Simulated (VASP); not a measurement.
# Li2SbMo3 (P4/mmm) in VASP: a series of runs

Li2SbMo3 is run at these levels: PBE; tasks: single point.

Everything below comes from runs of VASP 6.6.1. Logs are shortened: lines on timing, memory, paths and dates and some standing lists are left out, and cuts for length are marked.

## 1. The cell of the first run

It takes space group P4/mmm (No. 123, tetragonal). Conventional cell: a = 4.278 Å, b = 4.278 Å, c = 5.708 Å, α = 90.00°, β = 90.00°, γ = 90.00°. Within 2.5 Å of Li (site symmetry 4mm) lie 1 Sb at 1.87 Å and 1 Li at 1.97 Å and 4 Mo at 2.35 Å. Within 2.5 Å of Sb (site symmetry 4/mmm) lie 2 Li at 1.87 Å. Within 3.1 Å of Mo (site symmetry mmm) lie 4 Li at 2.35 Å and 4 Mo at 3.02 Å. Within 4.0 Å of Mo (site symmetry 4/mmm) lie 4 Sb at 3.02 Å and 8 Li at 3.56 Å and 8 Mo at 3.57 Å.

The cell was generated, and may not be a known phase.

## 2. Single point, PBE

The input, INCAR:

```
  PREC = Accurate
  ENCUT = 520
  EDIFF = 1E-7
  ISMEAR = 0
  SIGMA = 0.1
  LREAL = False
  LASPH = True
  NELM = 100
  ALGO = Normal
  ISIF = 2
  LWAVE = False
  LCHARG = False
  GGA = PE
  NBANDS = 36
```

The input, KPOINTS:

```
regular mesh
0
Gamma
  4 4 4
```

The input, POSCAR:

```
Li2SbMo3
1.0
    4.2777428200      0.0000000000      0.0000000000
    0.0000000000      4.2777428200      0.0000000000
    0.0000000000      0.0000000000      5.7082292100
Li Sb Mo
2 1 3
Direct
    0.5000000000      0.5000000000      0.3274108900
    0.5000000000      0.5000000000      0.6725891100
    0.5000000000      0.5000000000      0.0000000000
    0.0000000000      0.5000000000      0.5000000000
    0.5000000000      0.0000000000      0.5000000000
    0.0000000000      0.0000000000      0.0000000000
```

Potentials or basis: VASP PAW PBE potentials, release 64 (Li_sv, Sb, Mo_sv).

Run with:

```console
cat potpaw_PBE.64/Li_sv/POTCAR potpaw_PBE.64/Sb/POTCAR potpaw_PBE.64/Mo_sv/POTCAR > POTCAR
mpirun -np 1 vasp_std > vasp.out
```

OUTCAR:

```text
PREC = Accurate
   ENCUT = 520
   EDIFF = 1E-7
   ISMEAR = 0
   LREAL = False
   LASPH = True
   NELM = 100
   ISIF = 2
   GGA = PE

 ion  position               nearest neighbor table
   1  0.500  0.500  0.327-   3 1.87   2 1.97   4 2.35   5 2.35   5 2.35   4 2.35
   2  0.500  0.500  0.673-   3 1.87   1 1.97   4 2.35   5 2.35   5 2.35   4 2.35
   3  0.500  0.500  0.000-   1 1.87   2 1.87   6 3.02   6 3.02   6 3.02   6 3.02   5 3.57   5 3.57
                             5 3.57   5 3.57   4 3.57   4 3.57   4 3.57   4 3.57
   4  0.000  0.500  0.500-   1 2.35   2 2.35   1 2.35   2 2.35   5 3.02   5 3.02   5 3.02   5 3.02
                             3 3.57   3 3.57   3 3.57   3 3.57
   5  0.500  0.000  0.500-   1 2.35   2 2.35   1 2.35   2 2.35   4 3.02   4 3.02   4 3.02   4 3.02
                             3 3.57   3 3.57   3 3.57   3 3.57
   6  0.000  0.000  0.000-   3 3.02   3 3.02   3 3.02   3 3.02

  LATTYP: Found a simple tetragonal cell.
 ALAT       =     4.2777428200
 C/A-ratio  =     1.3344021486

  Lattice vectors:

 A1 = (   4.2777428200,   0.0000000000,   0.0000000000)
 A2 = (   0.0000000000,   4.2777428200,   0.0000000000)
 A3 = (   0.0000000000,   0.0000000000,   5.7082292100)

Analysis of symmetry for initial positions (statically):
=====================================================================
 Subroutine PRICEL returns:
 Original cell was already a primitive cell.

 Routine SETGRP: Setting up the symmetry group for a
 simple tetragonal supercell.

 Subroutine GETGRP returns: Found 16 space group operations
 (whereof 16 operations were pure point group operations)
 out of a pool of 16 trial point group operations.

The static configuration has the point symmetry D_4h.

Analysis of symmetry for dynamics (positions and initial velocities):
=====================================================================
 Subroutine PRICEL returns:
 Original cell was already a primitive cell.

 Routine SETGRP: Setting up the symmetry group for a
 simple tetragonal supercell.

 Subroutine GETGRP returns: Found 16 space group operations
 (whereof 16 operations were pure point group operations)
 out of a pool of 16 trial point group operations.

The dynamic configuration has the point symmetry D_4h.

 Subroutine INISYM returns: Found 16 space group operations
 (whereof 16 operations are pure point group operations),
 and found     1 'primitive' translations

----------------------------------------------------------------------------------------

[... 97 lines left out ...]
   IBRION =     -1    ionic relax: 0-MD 1-quasi-New 2-CG
   NFREE  =      0    steps in history (QN), initial steepest desc. (CG)
   ISIF   =      2    stress and relaxation
   ISYM   =      2    0-nonsym 1-usesym 2-fastsym
   POTIM  = 0.5000    time-step for ionic-motion
   TEBEG  =    0.0;   TEEND  =   0.0 temperature during run
   PSTRESS=    0.0 pullay stress
   NELECT =      53.0000    total number of electrons
   NUPDOWN=      -1.0000    fix difference up-down
   EMIN   =  10.00;   EMAX   =-10.00  energy-range for DOS
   EFERMI =   0.00;   METHOD = LEGACY
   ISMEAR =     0;   SIGMA  =   0.10  broadening in eV -4-tet -1-fermi 0-gaus
   EFERMI_NEDOS =   21; number of points for ismear=-14 and -15
   IALGO  =     38    algorithm
   IMIX   =      4    mixing-type and parameters
     AMIX     =   0.40;   BMIX     =  1.00
     AMIX_MAG =   1.60;   BMIX_MAG =  1.00
  volume/ion in A,a.u.               =      17.41       117.48
  Fermi-wavevector in a.u.,A,eV,Ry     =   1.305739  2.467490 23.197329  1.704956
  Thomas-Fermi vector in A             =   2.436588
   LORBIT       =      0    0 simple, 1 ext, 2 COOP (PROOUT), +10 PAW based schemes
   GGA     = PE    functional components
   LHFCALC =     F    Hartree Fock is set to
   AEXX    =    0.0000 exact exchange contribution
   IVDW    =     0    specifies the selected vdW correction
   LEPSILON=     F    determine dielectric tensor
   LRPA    =     F    only Hartree local field effects (RPA)
 non-spin polarized calculation
 Gauss-broadening in eV      SIGMA  =   0.10
  energy-cutoff  :      520.00
  volume of cell :      104.46
 maximum number of plane-waves:      2856
 NGX is ok and might be reduce to    32

 number of electron      52.9999992 magnetization

 Free energy of the ion-electron system (eV)
  ---------------------------------------------------
  ext. energy  EPLUGINS =         0.00000000
  ---------------------------------------------------
  free energy    TOTEN  =       -27.86669937 eV

  energy without entropy =      -27.81205183  energy(sigma->0) =      -27.83937560

 E-fermi :   7.8824     XC(G=0): -11.0396

 val. band max:        7.8769167004   @ k =   0.5000   0.2500   0.0000
 cond. band min:       7.8991952908   @ k =   0.5000   0.2500   0.2500
 fundamental gap:      0.0222785904
 Fermi energy:         7.8823721614

 k-point     1 :       0.0000    0.0000    0.0000
  band No.  band energies     occupation
      1     -53.3600      2.00000
      2     -52.9374      2.00000
      3     -52.8701      2.00000
      4     -38.3876      2.00000
      5     -38.2246      2.00000
      6     -27.4367      2.00000
[... 691 lines left out ...]
     35       9.4902      0.00000
     36      10.9651      0.00000

------------------------ aborting loop because EDIFF is reached ----------------------------------------

  FORCE on cell =-STRESS in cart. coord.  units (eV):
  Direction    XX          YY          ZZ          XY          YZ          ZX
  --------------------------------------------------------------------------------------
  -------------------------------------------------------------------------------------
  Total       -8.8408501     -8.8408501     20.3910636      0.0000000     -0.0000000      0.0000000
  in kB     -135.6044261   -135.6044261    312.7661302      0.0000000     -0.0000000      0.0000000
  external PRESSURE =      13.8524260 kB  Pullay stress =       0.0000000 kB

 VOLUME and BASIS-vectors are now :
 -----------------------------------------------------------------------------
  energy-cutoff  :      520.00
  volume of cell :      104.46
      direct lattice vectors                 reciprocal lattice vectors
     4.277742820  0.000000000  0.000000000     0.233768144  0.000000000  0.000000000
     0.000000000  4.277742820  0.000000000     0.000000000  0.233768144  0.000000000
     0.000000000  0.000000000  5.708229210     0.000000000  0.000000000  0.175185677

 POSITION                                       TOTAL-FORCE (eV/Angst)
 -----------------------------------------------------------------------------------
      2.13887      2.13887      1.86894         0.000000     -0.000000      4.291420
      2.13887      2.13887      3.83929         0.000000      0.000000     -4.291420
      2.13887      2.13887      0.00000         0.000000      0.000000      0.000000
      0.00000      2.13887      2.85411         0.000000      0.000000      0.000000
      2.13887      0.00000      2.85411         0.000000      0.000000      0.000000
      0.00000      0.00000      0.00000         0.000000      0.000000      0.000000
 -----------------------------------------------------------------------------------
    total drift:                                0.000000      0.000000     -0.000000

  FREE ENERGIE OF THE ION-ELECTRON SYSTEM (eV)
  ---------------------------------------------------
  free  energy   TOTEN  =       -27.8666993700 eV

  energy  without entropy=      -27.8120518264  energy(sigma->0) =      -27.83937560
```

stdout:

```text
POSCAR found type information on POSCAR LiSbMo
 POSCAR found :  3 types and       6 ions
 scaLAPACK will be used
 LDA part: xc-table for (Slater+PW92), standard interpolation
 POSCAR, INCAR and KPOINTS ok, starting setup
 FFT: planning ... GRIDC
 FFT: planning ... GRID_SOFT
 FFT: planning ... GRID
 WAVECAR not read
 entering main loop
```

It took 1.9 min on 1 thread of AMD EPYC 9755, shared host; peak memory 0.19 GiB.

What came out:

- Free energy: -27.8667 eV
- Largest force: 4.291 eV/Å
- Band gap on the k mesh: zero (an odd number of electrons rules out a gap without spin polarisation)

Forces in eV/Å, atoms in the order of the input:
```
Li   0.000  0.000  4.291
Li   0.000  0.000 -4.291
Sb   0.000  0.000  0.000
Mo   0.000  0.000  0.000
Mo   0.000  0.000  0.000
Mo   0.000  0.000  0.000
```

Caveat: the k points lie up to 0.37 Å⁻¹ apart, too coarse for converged energies and pressures of a metal; the cutoff is under 1.25 times the usual one of these potentials, so pressure, stress and relaxed cells hold a basis-set (Pulay) error; atoms lie so close that the PAW spheres overlap strongly, which falsifies energies and pressures; spin-orbit coupling is left out, which moves the levels of the heavy elements; forces of over 1 eV/Å act on the atoms, so gaps and moduli don't describe the material at rest.

## 3. Single point, PBE

This run uses another cell than the first one, of 23.59 Å³/atom.

The input, INCAR:

```
SYSTEM = Li2SbMo3
ALGO = Normal ; EDIFF = 1E-7
ENCUT = 520 ; GGA = PE
ISIF = 2 ; ISMEAR = 0
LASPH = .True. ; LCHARG = .False.
LREAL = .False. ; LWAVE = .False.
NBANDS = 36 ; NELM = 60
PREC = Accurate ; SIGMA = 0.1
```

The input, KPOINTS:

```
k-points
0
Gamma
  4 4 4
  0 0 0
```

The input, POSCAR:

```
Li2SbMo3
1.0
    3.6305152738      0.0000000000      0.0000000000
    0.0000000000      3.6305152738      0.0000000000
    0.0000000000      0.0000000000     10.7372619641
Li Sb Mo
2 1 3
Direct
    0.5000000000      0.5000000000      0.2665509630
    0.5000000000      0.5000000000      0.7334490370
    0.5000000000      0.5000000000      0.0000000000
    0.0000000000      0.5000000000      0.5000000000
    0.5000000000      0.0000000000      0.5000000000
    0.0000000000      0.0000000000      0.0000000000
```

Potentials or basis: VASP PAW PBE potentials, release 64 (Li_sv, Sb, Mo_sv).

Run with:

```console
cat potpaw_PBE.64/Li_sv/POTCAR potpaw_PBE.64/Sb/POTCAR potpaw_PBE.64/Mo_sv/POTCAR > POTCAR
mpirun -np 1 vasp_std > vasp.out
```

OUTCAR:

```text
SYSTEM = Li2SbMo3
   EDIFF = 1E-7
   ENCUT = 520
   GGA = PE
   ISIF = 2
   ISMEAR = 0
   LASPH = .True.
   LREAL = .False.
   NELM = 60
   PREC = Accurate

 ion  position               nearest neighbor table
   1  0.500  0.500  0.267-   3 2.86
   2  0.500  0.500  0.733-   3 2.86
   3  0.500  0.500  0.000-   6 2.57   6 2.57   6 2.57   6 2.57   1 2.86   2 2.86
   4  0.000  0.500  0.500-   5 2.57   5 2.57   5 2.57   5 2.57
   5  0.500  0.000  0.500-   4 2.57   4 2.57   4 2.57   4 2.57
   6  0.000  0.000  0.000-   3 2.57   3 2.57   3 2.57   3 2.57

  LATTYP: Found a simple tetragonal cell.
 ALAT       =     3.6305152738
 C/A-ratio  =     2.9575035923

  Lattice vectors:

 A1 = (   3.6305152738,   0.0000000000,   0.0000000000)
 A2 = (   0.0000000000,   3.6305152738,   0.0000000000)
 A3 = (   0.0000000000,   0.0000000000,  10.7372619641)

Analysis of symmetry for initial positions (statically):
=====================================================================
 Subroutine PRICEL returns:
 Original cell was already a primitive cell.

 Routine SETGRP: Setting up the symmetry group for a
 simple tetragonal supercell.

 Subroutine GETGRP returns: Found 16 space group operations
 (whereof 16 operations were pure point group operations)
 out of a pool of 16 trial point group operations.

The static configuration has the point symmetry D_4h.

Analysis of symmetry for dynamics (positions and initial velocities):
=====================================================================
 Subroutine PRICEL returns:
 Original cell was already a primitive cell.

 Routine SETGRP: Setting up the symmetry group for a
 simple tetragonal supercell.

 Subroutine GETGRP returns: Found 16 space group operations
 (whereof 16 operations were pure point group operations)
 out of a pool of 16 trial point group operations.
[... 121 lines left out ...]
     AMIX     =   0.40;   BMIX     =  1.00
     AMIX_MAG =   1.60;   BMIX_MAG =  1.00
  volume/ion in A,a.u.               =      23.59       159.18
  Fermi-wavevector in a.u.,A,eV,Ry     =   1.180022  2.229918 18.945458  1.392452
  Thomas-Fermi vector in A             =   2.316322
   LORBIT       =      0    0 simple, 1 ext, 2 COOP (PROOUT), +10 PAW based schemes
   GGA     = PE    functional components
   LHFCALC =     F    Hartree Fock is set to
   AEXX    =    0.0000 exact exchange contribution
   IVDW    =     0    specifies the selected vdW correction
   LEPSILON=     F    determine dielectric tensor
   LRPA    =     F    only Hartree local field effects (RPA)
 non-spin polarized calculation
 Gauss-broadening in eV      SIGMA  =   0.10
  energy-cutoff  :      520.00
  volume of cell :      141.52
 maximum number of plane-waves:      3852
 NGX is ok and might be reduce to    28

 number of electron      52.9999991 magnetization

 Free energy of the ion-electron system (eV)
  ---------------------------------------------------
  ext. energy  EPLUGINS =         0.00000000
  ---------------------------------------------------
  free energy    TOTEN  =       -34.77746978 eV

  energy without entropy =      -34.72417496  energy(sigma->0) =      -34.75082237

 E-fermi :   4.9984     XC(G=0):  -9.3015

 val. band max:        4.9778031097   @ k =   0.5000   0.5000   0.2500
 cond. band min:       5.0024071589   @ k =   0.5000   0.5000   0.5000
 fundamental gap:      0.0246040492
 Fermi energy:         4.9984165171

 k-point     1 :       0.0000    0.0000    0.0000
  band No.  band energies     occupation
      1     -55.8738      2.00000
      2     -55.7921      2.00000
      3     -55.4396      2.00000
      4     -41.3975      2.00000
      5     -41.3974      2.00000
      6     -30.4125      2.00000
[... 691 lines left out ...]
     35       8.0494      0.00000
     36       8.0494      0.00000

------------------------ aborting loop because EDIFF is reached ----------------------------------------

  FORCE on cell =-STRESS in cart. coord.  units (eV):
  Direction    XX          YY          ZZ          XY          YZ          ZX
  --------------------------------------------------------------------------------------
  -------------------------------------------------------------------------------------
  Total       -0.0569002     -0.0569002     -0.2896157      0.0000000      0.0000000     -0.0000000
  in kB       -0.6441603     -0.6441603     -3.2787072      0.0000000      0.0000000     -0.0000000
  external PRESSURE =      -1.5223426 kB  Pullay stress =       0.0000000 kB

 VOLUME and BASIS-vectors are now :
 -----------------------------------------------------------------------------
  energy-cutoff  :      520.00
  volume of cell :      141.52
      direct lattice vectors                 reciprocal lattice vectors
     3.630515274  0.000000000  0.000000000     0.275442995  0.000000000  0.000000000
     0.000000000  3.630515274  0.000000000     0.000000000  0.275442995  0.000000000
     0.000000000  0.000000000 10.737261964     0.000000000  0.000000000  0.093133613

 POSITION                                       TOTAL-FORCE (eV/Angst)
 -----------------------------------------------------------------------------------
      1.81526      1.81526      2.86203        -0.000000      0.000000      0.039692
      1.81526      1.81526      7.87523         0.000000     -0.000000     -0.039692
      1.81526      1.81526      0.00000        -0.000000      0.000000      0.000000
      0.00000      1.81526      5.36863        -0.000000      0.000000      0.000000
      1.81526      0.00000      5.36863        -0.000000      0.000000      0.000000
      0.00000      0.00000      0.00000        -0.000000      0.000000      0.000000
 -----------------------------------------------------------------------------------
    total drift:                                0.000000      0.000000      0.000000

  FREE ENERGIE OF THE ION-ELECTRON SYSTEM (eV)
  ---------------------------------------------------
  free  energy   TOTEN  =       -34.7774697822 eV

  energy  without entropy=      -34.7241749618  energy(sigma->0) =      -34.75082237
```

OSZICAR:

```text
N       E                     dE             d eps       ncg     rms          rms(c)
DAV:   1     0.536559631541E+03    0.53656E+03   -0.27862E+04  1400   0.142E+03
DAV:   2    -0.849134797437E+01   -0.54505E+03   -0.53059E+03  1484   0.427E+02
DAV:   3    -0.342549157290E+02   -0.25764E+02   -0.24978E+02  1908   0.775E+01
DAV:   4    -0.366049670540E+02   -0.23501E+01   -0.23248E+01  2200   0.174E+01
DAV:   5    -0.367269729582E+02   -0.12201E+00   -0.12197E+00  1764   0.372E+00    0.177E+01
DAV:   6    -0.439457849900E+02   -0.72188E+01   -0.93284E+01  1440   0.145E+01    0.213E+01
DAV:   7    -0.351439367368E+02    0.88018E+01   -0.34349E+01  1480   0.136E+01    0.627E+00
DAV:   8    -0.348567195937E+02    0.28722E+00   -0.23550E+00  1500   0.346E+00    0.275E+00
DAV:   9    -0.347948157778E+02    0.61904E-01   -0.24520E-01  1692   0.176E+00    0.167E+00
DAV:  10    -0.348085452371E+02   -0.13729E-01   -0.22504E-01  1428   0.118E+00    0.184E+00
DAV:  11    -0.347829117698E+02    0.25633E-01   -0.13844E-01  1488   0.628E-01    0.799E-01
DAV:  12    -0.347774874853E+02    0.54243E-02   -0.15840E-02  1616   0.265E-01    0.148E-01
DAV:  13    -0.347775037324E+02   -0.16247E-04   -0.31222E-04  1824   0.820E-02    0.779E-02
DAV:  14    -0.347774683408E+02    0.35392E-04   -0.18082E-04  1460   0.493E-02    0.123E-02
DAV:  15    -0.347774697852E+02   -0.14444E-05   -0.87270E-06  1588   0.143E-02    0.609E-03
DAV:  16    -0.347774702077E+02   -0.42248E-06   -0.29038E-06  1532   0.562E-03    0.567E-03
DAV:  17    -0.347774698136E+02    0.39404E-06   -0.10979E-06  1320   0.229E-03    0.170E-03
DAV:  18    -0.347774697822E+02    0.31370E-07   -0.25360E-08   792   0.798E-04
   1 F= -.34777470E+02 E0= -.34750822E+02  d E =-.532948E-01
```

It took 2.5 min on 1 thread of AMD EPYC 9755, shared host; peak memory 0.24 GiB.

What came out:

| Item | Value |
| --- | --- |
| Free energy | -34.7775 eV |
| Largest force | 0.040 eV/Å |
| Band gap on the k mesh | zero (an odd number of electrons rules out a gap without spin polarisation) |

Forces on the atoms (eV/Å):
```
Li   0.000  0.000  0.040
Li   0.000  0.000 -0.040
Sb   0.000  0.000  0.000
Mo   0.000  0.000  0.000
Mo   0.000  0.000  0.000
Mo   0.000  0.000  0.000
```

Caveat: the k points lie up to 0.43 Å⁻¹ apart, too coarse for converged energies and pressures of a metal; the cutoff is under 1.25 times the usual one of these potentials, so pressure, stress and relaxed cells hold a basis-set (Pulay) error; spin-orbit coupling is left out, which moves the levels of the heavy elements.

The gap in the log of VASP goes by the Fermi energy; the results here count the filled bands.